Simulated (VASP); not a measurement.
## TiTe3Mo: single point with PBE

Crystal: TiTe3Mo.

```
Ti Te Mo
1.0
     3.69709    0.00000    0.00000
     0.00000    3.69709    0.00000
     0.00000    0.00000    9.87375
Ti Te Mo
1 3 1
Direct
  0.00000 0.00000 0.50000
  0.50000 0.50000 0.65460
  0.50000 0.50000 0.34540
  0.50000 0.50000 0.00000
  0.00000 0.00000 0.00000
```

The cell was generated, and may not be a known phase.

```
Program             : VASP 6.6.1
Task                : single point
Functional          : PBE
Potentials or basis : VASP PAW PBE potentials, release 64 (Ti_sv, Te, Mo_sv)
Cutoff              : 520 eV
k mesh              : 6 × 6 × 2
Occupations         : gaussian, width 0.1 eV
Spin                : collinear spin
Starting moments    : [1.0, 0.0, 0.0, 0.0, 1.0] μB
```

```yaml
Pressure: 3.0 GPa
Largest_force: 0.038 eV/Å
Net_moment: 2.18 μB per cell
Site_moments: Ti -0.61; Te +0.05, -0.02 (each value once); Mo +2.41 μB
Valence_electrons_inside_the_program's_atomic_spheres: Ti 10.07; Te 3.36, 3.54 (each value once); Mo 12.46
```

Forces in eV/Å, atoms in the order of the input:
```
Ti   0.000  0.000  0.000
Te   0.000  0.000 -0.038
Te   0.000  0.000  0.038
Te   0.000  0.000  0.000
Mo   0.000  0.000  0.000
```

Stress tensor (GPa, compression positive):
```
3.60 0.00 0.00
0.00 3.60 0.00
0.00 0.00 1.69
```

Levels at points of the mesh, in eV from the Fermi level:
Spin up:
```csv
k point,band 19,band 20,band 21,band 22,band 23,band 24,band 25,band 26,band 27,band 28
"(0.00, 0.00, 0.00)",-1.31,-1.17,-0.95,-0.95,-0.87,-0.87,-0.76,0.85,0.93,1.23
"(0.50, 0.00, 0.00)",-1.41,-1.00,-0.71,-0.57,0.39,0.74,0.75,1.37,1.71,1.91
"(0.50, 0.50, 0.00)",-2.68,-2.10,-2.10,-1.17,-0.43,0.38,1.36,1.41,1.70,2.18
"(0.00, 0.00, 0.50)",-1.34,-1.34,-0.95,-0.95,-0.86,-0.86,-0.76,0.29,0.85,1.38
"(0.50, 0.00, 0.50)",-1.13,-1.00,-0.84,-0.59,-0.20,0.74,0.77,1.43,1.71,1.80
"(0.50, 0.50, 0.50)",-2.15,-2.15,-1.13,-0.95,-0.43,0.28,0.47,0.89,1.70,1.85
```
Spin down:
| k point | band 17 | band 18 | band 19 | band 20 | band 21 | band 22 | band 23 | band 24 | band 25 | band 26 |
| --- | --- | --- | --- | --- | --- | --- | --- | --- | --- | --- |
| (0.00, 0.00, 0.00) | -1.25 | -1.21 | -1.21 | -0.92 | -0.92 | -0.57 | 0.13 | 0.43 | 0.71 | 0.71 |
| (0.50, 0.00, 0.00) | -3.74 | -1.97 | -0.79 | -0.29 | 0.37 | 0.80 | 0.81 | 0.91 | 0.98 | 1.24 |
| (0.50, 0.50, 0.00) | -3.86 | -3.51 | -2.66 | -0.64 | -0.64 | -0.42 | 1.07 | 1.07 | 1.68 | 1.71 |
| (0.00, 0.00, 0.50) | -1.36 | -1.26 | -1.10 | -1.10 | -1.06 | -1.06 | -0.57 | 0.43 | 0.44 | 0.75 |
| (0.50, 0.00, 0.50) | -2.15 | -1.98 | -0.92 | -0.77 | 0.37 | 0.83 | 0.90 | 0.90 | 0.91 | 1.27 |
| (0.50, 0.50, 0.50) | -3.66 | -3.66 | -0.99 | -0.66 | -0.66 | -0.35 | 0.51 | 0.92 | 1.07 | 1.68 |

Run time: 2.6 min on 1 thread of AMD EPYC 9R45 96-Core Processor (Zen 5), on a shared host, peak memory 0.35 GiB.

Caveat: spin-orbit coupling is left out, which moves the levels of the heavy elements.
